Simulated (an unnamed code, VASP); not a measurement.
# One calculation of BaTiO3, two programs

```
CELL_PARAMETERS angstrom
2.84005 -1.63971 -2.33143
0.00000 3.27941 -2.33143
10.41362 6.01231 3.88557
ATOMIC_POSITIONS crystal
Ba 0.49617 0.49617 0.75153
Ba 0.94064 0.94064 0.08486
Ba 0.71840 0.71840 0.41820
Ti 0.86860 0.86860 0.92268
Ti 0.31307 0.31307 0.25602
Ti 0.09083 0.09083 0.58935
O 0.90098 0.41058 0.91385
O 0.34545 0.85504 0.24718
O 0.12322 0.63281 0.58052
O 0.41058 0.90098 0.91385
O 0.85504 0.34545 0.24718
O 0.63281 0.12322 0.58052
O 0.45870 0.45870 0.07732
O 0.23646 0.23646 0.41065
O 0.01423 0.01423 0.74399
```

Alike in both runs: task single point; functional r2SCAN; k mesh 6 × 6 × 2; occupations gaussian, width 0.05 eV; no spin polarisation.

|  | VASP | unnamed code |
| --- | --- | --- |
| version | VASP 6.6.1 | unnamed code |
| potentials or method | VASP PAW PBE potentials, release 64 (Ba_sv, Ti_sv, O) | scalar-relativistic, plane waves, PAW |
| plane-wave cutoff (eV) | 520 | 500 |
| valence electrons in the cell | 120 | 120 |

The unnamed code gave:

```
gap on the k mesh at the Fermi level (eV)                     : 0.61
least direct gap on the mesh (eV)                             : 0.81
pressure (GPa)                                                : 3.0
traceless stress, the component that is largest in VASP (GPa) : 9.73
rms of the force components (eV/Å)                            : 2.519
```

Question: What did VASP give for the same quantities?

Answer: gap on the k mesh at the Fermi level (eV): 0.59; least direct gap on the mesh (eV): 0.83; pressure (GPa): 5.4; traceless stress, the component that is largest in VASP (GPa): 10.27; rms of the force components (eV/Å): 2.711.

VASP's potentials were made for PBE, not for r2SCAN. Atom by atom the forces differ by 0.203 eV/Å (rms over components). With one functional, cell and mesh, what is left measures potentials, basis and numerics.

Neither program's run includes spin-orbit coupling.

Run times:

- unnamed code: 21 s of wall time on 2 threads of an Intel Xeon 6975P-C (Granite Rapids), started by `dft run input.yaml --threads 2 --pin off --max-ram 5120MiB --backend cpu --events-out ev --progress --plain --runs-dir out`.

Each time is that of a single run on a shared host, so it is rough. A run may also have computed things that aren't shown. The unnamed code was a development build. These times show the scale of the cost.
